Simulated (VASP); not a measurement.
CsI, 2 atoms in the cell. Symmetry: P4/mmm, No. 123, tetragonal system. Conventional cell: a = 4.567 Å, b = 4.567 Å, c = 4.414 Å, α = 90.00°, β = 90.00°, γ = 90.00°. Within 5.1 Å of Cs (site symmetry 4/mmm) lie 8 I at 3.91 Å and 6 Cs at 4.41 to 4.57 Å. Within 5.1 Å of I (site symmetry 4/mmm) lie 8 Cs at 3.91 Å and 6 I at 4.41 to 4.57 Å. 

| Property | Result |
| --- | --- |
| Program | VASP 6.6.1 |
| Task | single point |
| Functional | PBEsol |
| Potentials or basis | VASP PAW PBE potentials, release 64 (Cs_sv, I) |
| Cutoff | 500 eV |
| k mesh | 4 × 4 × 4 |
| Occupations | gaussian, width 0.02 eV |
| Spin | no spin polarisation |
| Dipole correction | no |
| Further INCAR settings | ALGO = Normal; EDIFF = 1e-06; NBANDS = 15 |

Potentials or basis: VASP PAW PBE potentials, release 64 (Cs_sv, I).

Run with:

```sh
$ cat potpaw_PBE.64/Cs_sv/POTCAR potpaw_PBE.64/I/POTCAR > POTCAR
$ mpirun -np 1 vasp_std > vasp.out
```

Hardware: 1 thread of AMD EPYC 7R43 64-Core Processor (Zen 3), with other jobs on the host.

Task: How long does it take, and how much memory?

Result: Run time: 31 s on 1 thread of AMD EPYC 7R43 64-Core Processor (Zen 3), with other jobs on the host, peak memory 0.16 GiB. Counts: scf iterations 12, k points 18.
